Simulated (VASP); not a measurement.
# Ga16CN15 (a cell with a defect) in VASP: further runs

The runs below take Ga16CN15 (a cell with a defect) through single point, with PBE.

Program: VASP 6.6.1. These are calculated values, not measurements. Logs are shortened: lines on timing, memory, paths and dates and some standing lists are left out, and cuts for length are marked.

## Step 1: The cell of the first run

The cell holds a defect, 32 atoms: a = 6.437 Å, b = 6.437 Å, c = 10.487 Å, α = 90.00°, β = 90.00°, γ = 120.00°.

## Step 2: Single point, PBE

Contents of INCAR:

```
ALGO = Normal
EDIFF = 1E-6
ENCUT = 520
GGA = PE
GGA_COMPAT = False
ISIF = 2
ISMEAR = 0
LASPH = True
LCHARG = False
LREAL = Auto
LWAVE = False
NBANDS = 166
NELECT = 288.0
NELM = 120
PREC = Accurate
SIGMA = 0.01
```

Contents of KPOINTS:

```
Automatic mesh
0
Gamma
  1 1 1
  0.25 0.25 0.25
```

Contents of POSCAR:

```
Ga16CN15
1.0
    6.4372426901      0.0000000029      0.0000000000
   -3.2186213475      5.5748156985      0.0000000000
    0.0000000000      0.0000000000     10.4870679900
Ga N C
16 15 1
Direct
    0.3324244686      0.1647019718      0.2508895645
    0.1691271336      0.3405522122      0.4983802081
    0.3343007679      0.1656432343      0.7489985558
    0.1658155636      0.3344071052      0.9989849909
    0.3343500438      0.6658789289      0.2525027896
    0.1679801466      0.8318463105      0.4982738852
    0.3341399700      0.6656706883      0.7472107316
    0.1654354162      0.8345028960      0.9989759846
    0.8356285939      0.1647247531      0.2511308180
    0.6659885354      0.3338276892      0.4968190364
    0.8343166861      0.1653279829      0.7489438435
    0.6657979360      0.3342063529      1.0009302488
    0.8352971903      0.6676421323      0.2509120642
    0.6592626155      0.8306910593      0.4982867996
    0.8342460697      0.6655737400      0.7489506387
    0.6655559212      0.8341626239      0.9989652120
    0.3310783792      0.1667551672      0.4387976517
    0.1671111679      0.3314643608      0.1852997906
    0.3340991261      0.1681910931      0.9380115325
    0.1664341508      0.3304646244      0.6907692422
    0.1664716719      0.8335063285      0.1853586246
    0.3324685072      0.6675684021      0.9373280526
    0.1663567120      0.8338265585      0.6905649141
    0.8339154664      0.1661175368      0.4391406178
    0.6676411869      0.3326500161      0.1889864744
    0.8321827041      0.1679004507      0.9379958011
    0.6674639755      0.3324666287      0.6877650618
    0.8332631152      0.6689460626      0.4388233905
    0.6689165573      0.8333469803      0.1852723053
    0.8318497215      0.6660101995      0.9379700907
    0.6693556218      0.8333174927      0.6907069202
    0.3317248778      0.6681084174      0.4380541586
```

Potentials or basis: VASP PAW PBE potentials, release 64 (Ga_d, N, C).

Command:

```bash
$ cat potpaw_PBE.64/Ga_d/POTCAR potpaw_PBE.64/N/POTCAR potpaw_PBE.64/C/POTCAR > POTCAR
$ mpirun -np 1 vasp_std > vasp.out
```

OUTCAR:

```text
EDIFF = 1E-6
   ENCUT = 520
   GGA = PE
   ISIF = 2
   ISMEAR = 0
   LASPH = True
   LREAL = Auto
   NELECT = 288.0
   NELM = 120
   PREC = Accurate

 ion  position               nearest neighbor table
   1  0.332  0.165  0.251-  21 1.97  17 1.97  18 1.97  25 1.98
   2  0.169  0.341  0.498-  32 1.93  24 1.97  17 1.97  20 2.02
   3  0.334  0.166  0.749-  23 1.95  20 1.95  27 1.97  19 1.98
   4  0.166  0.334  0.999-  18 1.95  22 1.97  26 1.97  19 1.97
   5  0.334  0.666  0.253-  32 1.95  18 1.99  29 1.99  21 2.00
   6  0.168  0.832  0.498-  32 1.93  28 1.97  17 1.97  23 2.02
[... 24 lines left out ...]
  31  0.669  0.833  0.691-  11 1.95  15 1.95   7 1.96  14 2.02
  32  0.332  0.668  0.438-   6 1.93  14 1.93   2 1.93   5 1.95

  LATTYP: Found a hexagonal cell.
 ALAT       =     6.4372426901
 C/A-ratio  =     1.6291242221

  Lattice vectors:

 A1 = (   6.4372426901,   0.0000000029,   0.0000000000)
 A2 = (  -3.2186213475,   5.5748156985,   0.0000000000)
 A3 = (   0.0000000000,   0.0000000000,  10.4870679900)

Analysis of symmetry for initial positions (statically):
=====================================================================
 Subroutine PRICEL returns:
 Original cell was already a primitive cell.

 Routine SETGRP: Setting up the symmetry group for a
 hexagonal supercell.

 Subroutine GETGRP returns: Found  1 space group operations
 (whereof  1 operations were pure point group operations)
 out of a pool of 24 trial point group operations.

The static configuration has the point symmetry C_1 .

Analysis of symmetry for dynamics (positions and initial velocities):
=====================================================================
 Subroutine PRICEL returns:
 Original cell was already a primitive cell.

 Routine SETGRP: Setting up the symmetry group for a
 hexagonal supercell.

 Subroutine GETGRP returns: Found  1 space group operations
 (whereof  1 operations were pure point group operations)
 out of a pool of 24 trial point group operations.

The dynamic configuration has the point symmetry C_1 .

 Subroutine INISYM returns: Found  1 space group operations
 (whereof  1 operations are pure point group operations),
 and found     1 'primitive' translations

----------------------------------------------------------------------------------------

                                     Primitive cell

  volume of cell :     376.3436

  direct lattice vectors                    reciprocal lattice vectors
     6.437242690  0.000000003  0.000000000     0.155346015  0.089689064  0.000000000
    -3.218621348  5.574815699  0.000000000    -0.000000000  0.179378127  0.000000000
     0.000000000  0.000000000 10.487067990     0.000000000  0.000000000  0.095355537

  length of vectors
     6.437242690  6.437242690 10.487067990     0.179378127  0.179378127  0.095355537

  position of ions in fractional coordinates (direct lattice)
     0.332424469  0.164701972  0.250889564
     0.169127134  0.340552212  0.498380208
     0.334300768  0.165643234  0.748998556
     0.165815564  0.334407105  0.998984991
     0.334350044  0.665878929  0.252502790
     0.167980147  0.831846310  0.498273885
[... 24 lines left out ...]
     0.669355622  0.833317493  0.690706920
     0.331724878  0.668108417  0.438054159

  ion indices of the primitive-cell ions
   primitive index   ion index
                 1           1
                 2           2
                 3           3
                 4           4
                 5           5
                 6           6
[... 24 lines left out ...]
                31          31
                32          32

----------------------------------------------------------------------------------------

 KPOINTS: Automatic mesh

Automatic generation of k-mesh.
 Grid dimensions read from file:
 generate k-points for:    1    1    1

 Generating k-lattice:

  Cartesian coordinates                     Fractional coordinates (reciprocal lattice)
     0.155346015  0.089689064  0.000000000     1.000000000  0.000000000  0.000000000
    -0.000000000  0.179378127  0.000000000    -0.000000000  1.000000000  0.000000000
     0.000000000  0.000000000  0.095355537     0.000000000  0.000000000  1.000000000

  Length of vectors
     0.179378127  0.179378127  0.095355537

  Shift w.r.t. Gamma in fractional coordinates (k-lattice)
     0.250000000  0.250000000  0.250000000

 Subroutine IBZKPT returns following result:
 ===========================================

 Found      6 irreducible k-points:

 Following reciprocal coordinates:
            Coordinates               Weight
  0.250000  0.250000  0.250000      2.000000
 -0.250000  0.500000  0.250000      2.000000
  0.500000  0.250000  0.250000      2.000000
 -0.250000 -0.250000  0.250000      2.000000
  0.250000  0.500000  0.250000      2.000000
  0.500000 -0.250000  0.250000      2.000000
   k-points           NKPTS =      6   k-points in BZ     NKDIM =      6   number of bands    NBANDS=    166
[... 38 lines left out ...]
   GGA     = PE    functional components
   LHFCALC =     F    Hartree Fock is set to
   AEXX    =    0.0000 exact exchange contribution
   IVDW    =     0    specifies the selected vdW correction
   LEPSILON=     F    determine dielectric tensor
   LRPA    =     F    only Hartree local field effects (RPA)
 non-spin polarized calculation
 Gauss-broadening in eV      SIGMA  =   0.01
  energy-cutoff  :      520.00
  volume of cell :      376.34
 maximum number of plane-waves:     10144
   NGX = 23   NGY = 23   NGZ = 39

 number of electron     287.9999911 magnetization

 Free energy of the ion-electron system (eV)
  ---------------------------------------------------
  ext. energy  EPLUGINS =         0.00000000
  ---------------------------------------------------
  free energy    TOTEN  =      -190.75492013 eV

  energy without entropy =     -190.75492013  energy(sigma->0) =     -190.75492013

 E-fermi :   5.0226     XC(G=0): -11.5722

 val. band max:        4.9694940432   @ k =  -0.2500  -0.2500   0.2500
 cond. band min:       8.9991674953   @ k =  -0.2500   0.5000   0.2500
 fundamental gap:      4.0296734521
 Fermi energy:         5.0226037863

 k-point     1 :       0.2500    0.2500    0.2500
  band No.  band energies     occupation
      1     -10.4406      2.00000
      2     -10.1945      2.00000
      3     -10.1718      2.00000
      4     -10.1563      2.00000
      5     -10.0255      2.00000
      6     -10.0011      2.00000
[... 148 lines left out ...]
    155      10.9503      0.00000
    156      11.1648      0.00000

 k-point     2 :      -0.2500    0.5000    0.2500
  band No.  band energies     occupation
      1     -10.4415      2.00000
      2     -10.1930      2.00000
      3     -10.1731      2.00000
      4     -10.1578      2.00000
      5     -10.0259      2.00000
      6     -10.0003      2.00000
[... 148 lines left out ...]
    155      10.9390      0.00000
    156      11.1677      0.00000

 k-point     3 :       0.5000    0.2500    0.2500
  band No.  band energies     occupation
      1     -10.4415      2.00000
      2     -10.1931      2.00000
      3     -10.1733      2.00000
      4     -10.1576      2.00000
      5     -10.0258      2.00000
      6     -10.0004      2.00000
[... 148 lines left out ...]
    155      10.9392      0.00000
    156      11.1688      0.00000

 k-point     4 :      -0.2500   -0.2500    0.2500
  band No.  band energies     occupation
      1     -10.4406      2.00000
      2     -10.1944      2.00000
      3     -10.1720      2.00000
      4     -10.1561      2.00000
      5     -10.0254      2.00000
      6     -10.0011      2.00000
[... 148 lines left out ...]
    155      10.9497      0.00000
    156      11.1642      0.00000

 k-point     5 :       0.2500    0.5000    0.2500
  band No.  band energies     occupation
      1     -10.4415      2.00000
      2     -10.1931      2.00000
      3     -10.1726      2.00000
      4     -10.1580      2.00000
      5     -10.0263      2.00000
      6     -10.0000      2.00000
[... 148 lines left out ...]
    155      10.9434      0.00000
    156      11.1721      0.00000

 k-point     6 :       0.5000   -0.2500    0.2500
  band No.  band energies     occupation
      1     -10.4415      2.00000
      2     -10.1933      2.00000
      3     -10.1726      2.00000
      4     -10.1579      2.00000
      5     -10.0263      2.00000
      6     -10.0000      2.00000
[... 148 lines left out ...]
    155      10.9435      0.00000
    156      11.1717      0.00000
 [bands above 156 left out]

------------------------ aborting loop because EDIFF is reached ----------------------------------------

  FORCE on cell =-STRESS in cart. coord.  units (eV):
  Direction    XX          YY          ZZ          XY          YZ          ZX
  --------------------------------------------------------------------------------------
  -------------------------------------------------------------------------------------
  Total        9.4720335      9.5545402     16.1724192      0.0722486      0.0339048      0.0024729
  in kB       40.3245312     40.6757803     68.8495476      0.3075780      0.1443404      0.0105278
  external PRESSURE =      49.9499530 kB  Pullay stress =       0.0000000 kB

 VOLUME and BASIS-vectors are now :
 -----------------------------------------------------------------------------
  energy-cutoff  :      520.00
  volume of cell :      376.34
      direct lattice vectors                 reciprocal lattice vectors
     6.437242690  0.000000003  0.000000000     0.155346015  0.089689064  0.000000000
    -3.218621348  5.574815699  0.000000000    -0.000000000  0.179378127  0.000000000
     0.000000000  0.000000000 10.487067990     0.000000000  0.000000000  0.095355537

 POSITION                                       TOTAL-FORCE (eV/Angst)
 -----------------------------------------------------------------------------------
      1.60978      0.91818      2.63110        -0.040150      0.035544     -0.014395
     -0.00740      1.89852      5.22655         0.034723     -0.011592     -0.034925
      1.61883      0.92343      7.85480        -0.051995      0.031251     -0.010317
     -0.00893      1.86426     10.47642         0.046868     -0.031567     -0.010846
      0.00908      3.71215      2.64801        -0.044191      0.027870      0.022076
     -1.59607      4.63739      5.22543         0.084354     -0.037988     -0.024873
[... 24 lines left out ...]
      1.62667      4.64559      7.24349        -0.002251      0.004297      0.006781
     -0.01499      3.72458      4.59390         0.062970     -0.034819      0.017726
 -----------------------------------------------------------------------------------
    total drift:                                0.007752     -0.003124     -0.001392

  FREE ENERGIE OF THE ION-ELECTRON SYSTEM (eV)
  ---------------------------------------------------
  free  energy   TOTEN  =      -190.7549201264 eV

  energy  without entropy=     -190.7549201264  energy(sigma->0) =     -190.75492013
```

Run time: 21 min. Hardware: 1 thread of Intel Xeon 8259CL, shared host; peak memory 0.59 GiB.

What came out:

* Free energy: -190.7549 eV
* Largest force: 0.096 eV/Å

Forces in eV/Å, atoms in the order of the input:
```
Ga  -0.040  0.036 -0.014
Ga   0.035 -0.012 -0.035
Ga  -0.052  0.031 -0.010
Ga   0.047 -0.032 -0.011
Ga  -0.044  0.028  0.022
Ga   0.084 -0.038 -0.025
Ga  -0.050  0.032 -0.021
Ga   0.054 -0.028 -0.003
Ga  -0.047  0.028 -0.023
Ga   0.040 -0.015 -0.004
Ga  -0.044  0.033 -0.012
Ga   0.055 -0.026 -0.024
Ga  -0.049  0.025 -0.015
Ga   0.030 -0.014 -0.028
Ga  -0.042  0.038 -0.010
Ga   0.054 -0.017 -0.010
N   -0.025  0.008  0.033
N   -0.019 -0.016  0.016
N   -0.008 -0.007  0.012
N   -0.002 -0.002  0.004
N    0.009  0.000 -0.015
N    0.003 -0.005  0.012
N   -0.012 -0.011  0.038
N    0.002 -0.009 -0.001
N   -0.001 -0.010  0.018
N   -0.011  0.001  0.012
N    0.001 -0.004  0.002
N   -0.027  0.005  0.030
N   -0.003  0.009  0.023
N    0.002  0.001  0.013
N   -0.002  0.004  0.007
C    0.063 -0.035  0.018
```

Caveat: the k points lie up to 0.56 Å⁻¹ apart; the cell carries a net charge on a neutralising background, which shifts energy and pressure; the cell is charged against a uniform background, so pressure and absolute levels hang on convention.

## Step 3: Single point, PBE

Contents of INCAR:

```
SYSTEM = Ga16CN15
PREC = Accurate
ENCUT = 520
EDIFF = 1E-6
ISMEAR = 0
SIGMA = 0.01
LREAL = Auto
LASPH = .TRUE.
NELM = 120
ALGO = Normal
ISIF = 2
LWAVE = .FALSE.
LCHARG = .FALSE.
GGA = PE
NELECT = 288.0
NBANDS = 166
GGA_COMPAT = .FALSE.
```

KPOINTS is that of step 2.

Edit POSCAR of step 2 so:

```diff
@@ -2,5 +2,5 @@
 1.0
-    6.4372426901      0.0000000029      0.0000000000
-   -3.2186213475      5.5748156985      0.0000000000
-    0.0000000000      0.0000000000     10.4870679900
+    6.4372426918      0.0000000000      0.0000000000
+   -3.2186213459      5.5748157015      0.0000000000
+    0.0000000000      0.0000000000     10.4870679887
 Ga N C
```

Potentials or basis: VASP PAW PBE potentials, release 64 (Ga_d, N, C).

Command:

```bash
$ cat potpaw_PBE.64/Ga_d/POTCAR potpaw_PBE.64/N/POTCAR potpaw_PBE.64/C/POTCAR > POTCAR
$ mpirun -np 1 vasp_std > vasp.out
```

Wall time 22 min (1 thread of Intel Xeon 8259CL, shared host); peak memory 0.58 GiB.

Results (log left out):

- Free energy: -190.7549 eV
- Largest force: 0.096 eV/Å

Forces in eV/Å, atoms in the order of the input:
```
Ga  -0.040  0.036 -0.014
Ga   0.035 -0.012 -0.035
Ga  -0.052  0.031 -0.010
Ga   0.047 -0.032 -0.011
Ga  -0.044  0.028  0.022
Ga   0.084 -0.038 -0.025
Ga  -0.050  0.032 -0.021
Ga   0.054 -0.028 -0.003
Ga  -0.047  0.028 -0.023
Ga   0.040 -0.015 -0.004
Ga  -0.044  0.033 -0.012
Ga   0.055 -0.026 -0.024
Ga  -0.049  0.025 -0.015
Ga   0.030 -0.014 -0.028
Ga  -0.042  0.038 -0.010
Ga   0.054 -0.017 -0.010
N   -0.025  0.008  0.033
N   -0.019 -0.016  0.016
N   -0.008 -0.007  0.012
N   -0.002 -0.002  0.004
N    0.009  0.000 -0.015
N    0.003 -0.005  0.012
N   -0.012 -0.011  0.038
N    0.002 -0.009 -0.001
N   -0.001 -0.010  0.018
N   -0.011  0.001  0.012
N    0.001 -0.004  0.002
N   -0.027  0.005  0.030
N   -0.003  0.009  0.023
N    0.002  0.001  0.013
N   -0.002  0.004  0.007
C    0.063 -0.035  0.018
```

Levels at points of the mesh, in eV from the Fermi level:
```csv
k point,band 142,band 143,band 144,band 145,band 146,band 147
"(0.25, 0.25, 0.25)",-0.62,-0.14,-0.05,3.99,4.72,4.81
```

Caveat: the k points lie up to 0.56 Å⁻¹ apart; the cell carries a net charge on a neutralising background, which shifts energy and pressure; the cell is charged against a uniform background, so pressure and absolute levels hang on convention.

## Step 4: Single point, PBE, collinear spin

Contents of INCAR:

```
PREC = Accurate ; ENCUT = 520
EDIFF = 1E-6 ; ISMEAR = 0
SIGMA = 0.01 ; LREAL = Auto
LASPH = T ; NELM = 200
ALGO = Normal ; ISIF = 2
LWAVE = F ; LCHARG = T
ISPIN = 2 ; MAGMOM = 0 0.01 0 0 0.01 0.03 0 0 0 0 0 0 0 0.01 0 0 0.08 0.03 0.01 0.01 0.01 0 0.07 0.02 0 0.01 0 0.09 0.05 0.02 0.01 0.31
LORBIT = 11 ; NUPDOWN = 1.0
GGA = PE ; LELF = T
LVHAR = T ; NBANDS = 170
GGA_COMPAT = F
```

KPOINTS is that of step 3.

Contents of POSCAR:

```
Ga16CN15
1.0
    6.4372426901      0.0000000029      0.0000000000
   -3.2186213475      5.5748156985      0.0000000000
    0.0000000000      0.0000000000     10.4870679900
Ga N C
16 15 1
Direct
    0.3326455931      0.1681745665      0.2484132552
    0.1651367284      0.3360820172      0.5016736622
    0.3368286348      0.1649435902      0.7496813126
    0.1657252865      0.3346589780      0.9986832035
    0.3285812985      0.6697482798      0.2479348300
    0.1621057050      0.8395143971      0.4992608183
    0.3362270217      0.6628151765      0.7487048207
    0.1652507125      0.8353803439      0.9980025496
    0.8340001333      0.1656696127      0.2503881092
    0.6679104358      0.3327057418      0.4988898958
    0.8353111502      0.1642787703      0.7508207461
    0.6660433326      0.3341703645      1.0001365385
    0.8315894295      0.6667980674      0.2484924860
    0.6648066774      0.8364128860      0.5020340216
    0.8342394729      0.6625817176      0.7494363123
    0.6648549661      0.8342487083      0.9984462259
    0.3347470958      0.1676488027      0.4377019353
    0.1655825149      0.3337798233      0.1867497083
    0.3341675986      0.1682292051      0.9378079360
    0.1670318980      0.3280039317      0.6909323857
    0.1635920823      0.8361345911      0.1853153753
    0.3323183097      0.6676942175      0.9376036581
    0.1686931568      0.8305093563      0.6877930116
    0.8354215027      0.1656488305      0.4391691218
    0.6667060461      0.3332239759      0.1888157744
    0.8322128739      0.1674608784      0.9388555834
    0.6688197209      0.3307551644      0.6878299710
    0.8331479930      0.6660484268      0.4376898111
    0.6656035099      0.8334598529      0.1869529501
    0.8323936044      0.6666730165      0.9378536232
    0.6714718739      0.8325816092      0.6909912952
    0.3368336407      0.6639650998      0.4369390720
```

Command:

```bash
$ cat potpaw_PBE.64/Ga_d/POTCAR potpaw_PBE.64/N/POTCAR potpaw_PBE.64/C/POTCAR > POTCAR
$ mpirun -np 1 vasp_std > vasp.out
```

Run time: 43 min. Hardware: 1 thread of Intel Xeon 8259CL, shared host; peak memory 0.88 GiB.

It converged, with:

| Item | Value |
| --- | --- |
| Free energy | -195.6379 eV |
| Pressure | 0.7 GPa |
| Largest force | 0.439 eV/Å |
| Net moment | 1.00 μB per cell |
| Site moments | Ga -0.00, +0.02, +0.00, +0.01, +0.04, +0.06 (each value once); N +0.05, +0.04, +0.01, +0.06, +0.02, +0.00 (each value once); C +0.24 μB |
| Valence electrons inside the program's atomic spheres | Ga 11.81, 11.87, 11.82, 11.84, 11.83, 11.80 (each value once); N 3.71, 3.72, 3.70 (each value once); C 2.38 |

Forces in eV/Å, atoms in the order of the input:
```
Ga   0.019  0.009  0.149
Ga   0.300 -0.141 -0.087
Ga  -0.024  0.001 -0.052
Ga   0.053 -0.010 -0.053
Ga  -0.050  0.079 -0.096
Ga   0.293 -0.211 -0.249
Ga  -0.085  0.070 -0.005
Ga   0.048 -0.052  0.004
Ga  -0.100  0.021  0.048
Ga  -0.014  0.025 -0.102
Ga  -0.081  0.052 -0.027
Ga   0.055  0.005  0.038
Ga  -0.016  0.015  0.148
Ga   0.269 -0.231 -0.120
Ga   0.005  0.036 -0.004
Ga   0.078 -0.060  0.003
N   -0.132  0.075  0.013
N   -0.009  0.017  0.015
N   -0.040  0.002  0.033
N   -0.014  0.034 -0.025
N    0.020 -0.006 -0.043
N   -0.007 -0.022  0.007
N   -0.004  0.024  0.117
N   -0.080  0.044 -0.046
N    0.008 -0.028 -0.058
N    0.020  0.016  0.034
N    0.009 -0.017  0.064
N   -0.126  0.082  0.043
N   -0.054  0.026 -0.001
N   -0.031 -0.016  0.010
N   -0.051  0.003 -0.015
C   -0.258  0.158  0.259
```

Stress tensor (GPa, compression positive):
```
-0.46  0.46  0.84
 0.46  0.14 -0.44
 0.84 -0.44  2.34
```

Caveat: the k points lie up to 0.56 Å⁻¹ apart; the total moment is fixed, so each spin has its own Fermi level and the state may be an excited one.
